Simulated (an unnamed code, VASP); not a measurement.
One calculation of TiAl, two programs

File INCAR:

```
PREC = Accurate
ENCUT = 520
EDIFF = 1E-6
ISMEAR = 0
SIGMA = 0.1
LREAL = F
LASPH = T
NELM = 100
ALGO = Normal
ISIF = 2
LWAVE = F
LCHARG = T
GGA = PE
LELF = T
LVHAR = T
NBANDS = 23
```

The input KPOINTS:

```
Automatic mesh
0
Gamma
  6 6 6
```

File POSCAR:

```
TiAl
1.0
    1.8251635903     -4.8157187975      0.0000000000
    1.8251635903      4.8157187975      0.0000000000
    0.0000000000      0.0000000000      3.6256628078
Ti Al
2 2
Direct
    0.8540000000      0.1460000000      0.7500000000
    0.1460000000      0.8540000000      0.2500000000
    0.5500000000      0.4500000000      0.7500000000
    0.4500000000      0.5500000000      0.2500000000
```

Input for the unnamed code:

```yaml
crystal:
  lattice:
    - [1.8251635903, -4.8157187975, 0.0]
    - [1.8251635903, 4.8157187975, 0.0]
    - [0.0, 0.0, 3.6256628078]
  atoms:
    - { symbol: Ti, position: [0.854, 0.146, 0.75] }
    - { symbol: Ti, position: [0.146, 0.854, 0.25] }
    - { symbol: Al, position: [0.55, 0.45, 0.75] }
    - { symbol: Al, position: [0.45, 0.55, 0.25] }
basis:
  ecutwfc: 420
kpoints:
  mp_grid: { grid: [6, 6, 6] }
hamiltonian:
  xc: pbe
scf:
  occupations: { method: gaussian, width: 0.1 }
  lower_state_search: "off"
output:
  forces: true
  stress: true
  eigenvalues: true
```

Alike in both runs: task single point; functional PBE; k mesh 6 × 6 × 6; occupations gaussian, width 0.1 eV; no spin polarisation.

```csv
,VASP,unnamed code
version,VASP 6.6.1,unnamed code
potentials or method,"VASP PAW PBE potentials, release 64 (Ti_sv, Al)","scalar-relativistic, plane waves, PAW"
plane-wave cutoff (eV),520,420
valence electrons in the cell,30,30
```

|  | VASP | unnamed code | unnamed code less VASP |
| --- | --- | --- | --- |
| gap on the k mesh at the Fermi level (eV) | none | none | - |
| pressure (GPa) | 21.7 | 21.6 | -0.15 |
| traceless stress, the component that is largest in VASP (GPa) | 24.21 | 24.10 | -0.115 |
| rms of the force components (eV/Å) | 2.823 | 2.811 | -0.0115 |

Atom by atom the forces differ by 0.012 eV/Å (rms over components). A gap of «none» marks a metal or a gap that the smearing closes. With one functional, cell and mesh, what is left measures potentials, basis and numerics.

Time and hardware:

|  | unnamed code | VASP |
| --- | --- | --- |
| wall time | 1.9 s | not given |
| run on | 1 thread | 1 core |
| processor | Intel Xeon 6975P-C (Granite Rapids) | AMD EPYC 7R13 (Zen 3) |
| launch command | `dft run input.yaml --threads 1 --pin off --max-ram 2560MiB --backend cpu --events-out ev --progress --plain --runs-dir out` | `mpirun -np 1 vasp_std > vasp.out` |

Each time is that of a single run on a host shared with other jobs, which can slow it. A time includes anything else that the run computed. The unnamed code was a development build.
